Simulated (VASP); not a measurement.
# NaFeF3 (Cmcm) in VASP: single point with LDA+U

Aim: the single point of NaFeF3 with LDA+U.

Program: VASP 6.6.1. These are calculated values, not measurements. Logs are shortened: lines on timing, memory, paths and dates and some standing lists are left out, and cuts for length are marked.

## Step 1: The cell of the first run

The structure is orthorhombic, space group Cmcm (No. 63). The conventional cell has a = 3.138 Å, b = 10.209 Å, c = 7.459 Å, α = 90.00°, β = 90.00°, γ = 90.00°. Na (site symmetry m2m) has 8 F at 2.28 to 2.58 Å within 3.0 Å. Fe (site symmetry 2/m) has 6 F at 2.05 to 2.08 Å within 2.7 Å. F (site symmetry m2m) has 2 Fe at 2.05 Å and 2 Na at 2.28 Å and 4 F at 2.81 Å within 2.9 Å. Within 2.9 Å of F (site symmetry m) lie 2 Fe at 2.08 Å and 3 Na at 2.49 to 2.58 Å and 4 F at 2.74 to 2.89 Å.

## Step 2: Single point, LDA+U, collinear spin, antiferromagnetic start

The input, INCAR:

```
SYSTEM = NaFeF3
PREC = Accurate
ENCUT = 520
EDIFF = 1E-6
ISMEAR = 0
SIGMA = 0.05
LREAL = .False.
LASPH = .True.
NELM = 150
ALGO = Normal
ISIF = 2
LWAVE = .False.
LCHARG = .False.
ISPIN = 2
MAGMOM = 0 0 4 -4 0 0 0 0 0 0
LORBIT = 11
LMAXMIX = 4
LDAU = .True.
LDAUTYPE = 2
LDAUL = -1 2 -1
LDAUU = 0 1 0
LDAUJ = 0 0 0
LDAUPRINT = 1
NBANDS = 51
```

The input, KPOINTS:

```
Automatic mesh
0
Gamma
  6 6 3
  0 0 0
```

The input, POSCAR:

```
NaFeF3
1.0
    1.5688701800     -5.1043505900      0.0000000000
    1.5688701800      5.1043505900      0.0000000000
    0.0000000000      0.0000000000      7.4587508600
Na Fe F
2 2 6
Direct
    0.2543000000      0.7457000000      0.7500000000
    0.7457000000      0.2543000000      0.2500000000
    0.0000000000      0.0000000000      0.5000000000
    0.0000000000      0.0000000000      0.0000000000
    0.9158000000      0.0842000000      0.7500000000
    0.0842000000      0.9158000000      0.2500000000
    0.3722000000      0.6278000000      0.4437000000
    0.6278000000      0.3722000000      0.9437000000
    0.6278000000      0.3722000000      0.5563000000
    0.3722000000      0.6278000000      0.0563000000
```

Potentials or basis: VASP PAW LDA potentials, release 64 (Na_pv, Fe, F).

Command:

```
> cat potpaw_LDA.64/Na_pv/POTCAR potpaw_LDA.64/Fe/POTCAR potpaw_LDA.64/F/POTCAR > POTCAR
> mpirun -np 1 vasp_std > vasp.out
```

OUTCAR:

```text
SYSTEM = NaFeF3
   PREC = Accurate
   ENCUT = 520
   EDIFF = 1E-6
   ISMEAR = 0
   LREAL = .False.
   LASPH = .True.
   NELM = 150
   ISIF = 2
   ISPIN = 2
   LORBIT = 11

 ion  position               nearest neighbor table
   1  0.254  0.746  0.750-   5 2.28   5 2.28
   2  0.746  0.254  0.250-   6 2.28   6 2.28
   3  0.000  0.000  0.500-   5 2.05   6 2.05   9 2.08   7 2.08   9 2.08   7 2.08
   4  0.000  0.000  0.000-   5 2.05   6 2.05   8 2.08  10 2.08   8 2.08  10 2.08
   5  0.916  0.084  0.750-   3 2.05   4 2.05   1 2.28   1 2.28
   6  0.084  0.916  0.250-   3 2.05   4 2.05   2 2.28   2 2.28
   7  0.372  0.628  0.444-   3 2.08   3 2.08
   8  0.628  0.372  0.944-   4 2.08   4 2.08
   9  0.628  0.372  0.556-   3 2.08   3 2.08
  10  0.372  0.628  0.056-   4 2.08   4 2.08

  LATTYP: Found a base centered orthorhombic cell.
 ALAT       =     3.1377403600
 B/A-ratio  =     3.2535200522
 C/A-ratio  =     2.3771090034

  Lattice vectors:

 A1 = (   1.5688701800,  -5.1043505900,   0.0000000000)
 A2 = (   1.5688701800,   5.1043505900,   0.0000000000)
 A3 = (   0.0000000000,   0.0000000000,   7.4587508600)

Analysis of symmetry for initial positions (statically):
=====================================================================
 Subroutine PRICEL returns:
 Original cell was already a primitive cell.

 Routine SETGRP: Setting up the symmetry group for a
 base centered orthorhombic supercell.

 Subroutine GETGRP returns: Found  8 space group operations
 (whereof  4 operations were pure point group operations)
 out of a pool of  8 trial point group operations.

The static configuration has the point symmetry C_2h.
 The point group associated with its full space group is D_2h.

Analysis of symmetry for dynamics (positions and initial velocities):
=====================================================================
 Subroutine PRICEL returns:
 Original cell was already a primitive cell.

 Routine SETGRP: Setting up the symmetry group for a
 base centered orthorhombic supercell.

 Subroutine GETGRP returns: Found  8 space group operations
 (whereof  4 operations were pure point group operations)
 out of a pool of  8 trial point group operations.

The dynamic configuration has the point symmetry C_2h.
 The point group associated with its full space group is D_2h.

Analysis of structural, dynamic, and magnetic symmetry:
=====================================================================
[... 239 lines left out ...]
 Free energy of the ion-electron system (eV)
  ---------------------------------------------------
  ext. energy  EPLUGINS =         0.00000000
  ---------------------------------------------------
  free energy    TOTEN  =       -56.16251265 eV

  energy without entropy =      -56.16251265  energy(sigma->0) =      -56.16251265

 E-fermi :   2.8498     XC(G=0): -10.5824

 val. band max:        2.5394440580   @ k =   0.1667   0.1667   0.0000
 cond. band min:       3.0863655293   @ k =   0.5000  -0.0000   0.3333
 fundamental gap:      0.5469214713
 Fermi energy:         2.8497541959

 spin component 1

 k-point     1 :       0.0000    0.0000    0.0000
  band No.  band energies     occupation
      1     -21.9305      1.00000
      2     -21.7835      1.00000
      3     -21.5920      1.00000
      4     -21.3992      1.00000
      5     -21.1927      1.00000
      6     -21.0338      1.00000
[... 2441 lines left out ...]
     47      12.2826      0.00000
     48      12.5899      0.00000

 [... further k-points ...]

 [bands above 48 left out]

------------------------ aborting loop because EDIFF is reached ----------------------------------------

  FORCE on cell =-STRESS in cart. coord.  units (eV):
  Direction    XX          YY          ZZ          XY          YZ          ZX
  --------------------------------------------------------------------------------------
  -------------------------------------------------------------------------------------
  Total       -4.8517113     -4.4139207     -5.6322220      0.0000000     -0.0000000      0.0000000
  in kB      -65.0701689    -59.1986101    -75.5382200      0.0000000     -0.0000000      0.0000000
  external PRESSURE =     -66.6023330 kB  Pullay stress =       0.0000000 kB

 VOLUME and BASIS-vectors are now :
 -----------------------------------------------------------------------------
  energy-cutoff  :      520.00
  volume of cell :      119.46
      direct lattice vectors                 reciprocal lattice vectors
     1.568870180 -5.104350590  0.000000000     0.318700684 -0.097955654  0.000000000
     1.568870180  5.104350590  0.000000000     0.318700684  0.097955654  0.000000000
     0.000000000  0.000000000  7.458750860     0.000000000  0.000000000  0.134070707

 POSITION                                       TOTAL-FORCE (eV/Angst)
 -----------------------------------------------------------------------------------
      1.56887      2.50828      5.59406         0.000000      0.109767      0.000000
      1.56887     -2.50828      1.86469         0.000000     -0.109767      0.000000
      0.00000      0.00000      3.72938        -0.000000      0.000000      0.000000
      0.00000      0.00000      0.00000         0.000000      0.000000      0.000000
      1.56887     -4.24478      5.59406         0.000000     -0.223978      0.000000
      1.56887      4.24478      1.86469         0.000000      0.223978      0.000000
      1.56887      1.30467      3.30945         0.000000     -0.123386      0.058204
      1.56887     -1.30467      7.03882         0.000000      0.123386      0.058204
      1.56887     -1.30467      4.14930         0.000000      0.123386     -0.058204
      1.56887      1.30467      0.41993         0.000000     -0.123386     -0.058204
 -----------------------------------------------------------------------------------
    total drift:                               -0.000000     -0.000000      0.000000

  FREE ENERGIE OF THE ION-ELECTRON SYSTEM (eV)
  ---------------------------------------------------
  free  energy   TOTEN  =       -56.1625126489 eV

  energy  without entropy=      -56.1625126489  energy(sigma->0) =      -56.16251265

 total charge

# of ion       s       p       d       tot
------------------------------------------
    1        0.040   5.980   0.000   6.020
    2        0.040   5.980   0.000   6.020
    3        0.260   0.330   6.093   6.683
    4        0.260   0.330   6.093   6.683
    5        1.725   4.347   0.000   6.072
    6        1.725   4.347   0.000   6.072
    7        1.724   4.330   0.000   6.054
    8        1.724   4.330   0.000   6.054
    9        1.724   4.330   0.000   6.054
   10        1.724   4.330   0.000   6.054
--------------------------------------------------
tot         10.947  38.632  12.186  61.765

 magnetization (x)

# of ion       s       p       d       tot
------------------------------------------
    1        0.000   0.000   0.000   0.000
    2        0.000   0.000   0.000   0.000
    3        0.009   0.012   3.613   3.634
    4       -0.009  -0.012  -3.613  -3.634
    5        0.000   0.000   0.000   0.000
    6        0.000   0.000   0.000   0.000
    7        0.005   0.071   0.000   0.076
    8       -0.005  -0.071   0.000  -0.076
    9        0.005   0.071   0.000   0.076
   10       -0.005  -0.071   0.000  -0.076
--------------------------------------------------
tot          0.000   0.000  -0.000  -0.000
```

OSZICAR:

```text
N       E                     dE             d eps       ncg     rms          rms(c)
DAV:   1     0.101430844850E+04    0.10143E+04   -0.34427E+04  5392   0.171E+03
DAV:   2     0.101063593273E+03   -0.91324E+03   -0.83373E+03  5576   0.492E+02
DAV:   3    -0.547839579637E+02   -0.15585E+03   -0.15137E+03  5873   0.219E+02
[... 12 lines left out ...]
DAV:  16    -0.561624403772E+02   -0.20362E-03   -0.22165E-03  7906   0.235E-01    0.796E-02
DAV:  17    -0.561624743727E+02   -0.33996E-04   -0.15559E-04  7815   0.694E-02    0.670E-02
DAV:  18    -0.561625010858E+02   -0.26713E-04   -0.37716E-04  7448   0.141E-01    0.336E-02
DAV:  19    -0.561625101246E+02   -0.90388E-05   -0.25312E-04  8272   0.115E-01    0.910E-03
DAV:  20    -0.561625126371E+02   -0.25125E-05   -0.19608E-05  7115   0.231E-02    0.522E-03
DAV:  21    -0.561625126489E+02   -0.11796E-07   -0.10508E-06  3066   0.654E-03
   1 F= -.56162513E+02 E0= -.56162513E+02  d E =-.705887E-12  mag=     0.0000
```

stdout:

```text
POSCAR found type information on POSCAR NaFeF
 POSCAR found :  3 types and      10 ions
 scaLAPACK will be used
 LDA part: xc-table for (Slater(with rela. corr.)+CA(PZ))
 , standard interpolation
 POSCAR, INCAR and KPOINTS ok, starting setup
 FFT: planning ... GRIDC
 FFT: planning ... GRID_SOFT
 FFT: planning ... GRID
 WAVECAR not read
 entering main loop
```

Run time: 18 min. Hardware: 1 thread of Intel Xeon (Emerald Rapids), shared host; peak memory 0.39 GiB.

What came out:

* Free energy: -56.1625 eV
* Pressure: -6.7 GPa
* Largest force: 0.224 eV/Å
* Band gap on the k mesh: 0.55 eV (least direct gap 0.56 eV)
* Net moment: 0.00 μB per cell
* Site moments: Na +0.00; Fe +3.63, -3.63; F +0.00, +0.08, -0.08 (each value once) μB
* Valence electrons inside the program's atomic spheres: Na 6.02; Fe 6.68; F 6.07, 6.05 (each value once)

Forces on the atoms (eV/Å):
```
Na   0.000  0.110  0.000
Na   0.000 -0.110  0.000
Fe   0.000  0.000  0.000
Fe   0.000  0.000  0.000
F    0.000 -0.224  0.000
F    0.000  0.224  0.000
F    0.000 -0.123  0.058
F    0.000  0.123  0.058
F    0.000  0.123 -0.058
F    0.000 -0.123 -0.058
```

Stress tensor (GPa, compression positive):
```
-6.51  0.00  0.00
 0.00 -5.92  0.00
 0.00  0.00 -7.55
```

Eigenvalues of the final occupation matrices:
| site | spin | trace | eigenvalues |
| --- | --- | --- | --- |
| site 3 d | 1 | 4.86 | 0.95 0.96 0.96 1.00 1.00 |
| site 3 d | 2 | 1.25 | 0.04 0.06 0.12 0.14 0.90 |
| site 4 d | 1 | 1.25 | 0.04 0.06 0.12 0.14 0.90 |
| site 4 d | 2 | 4.86 | 0.95 0.96 0.96 1.00 1.00 |

Caveat: the cell stands under tension.
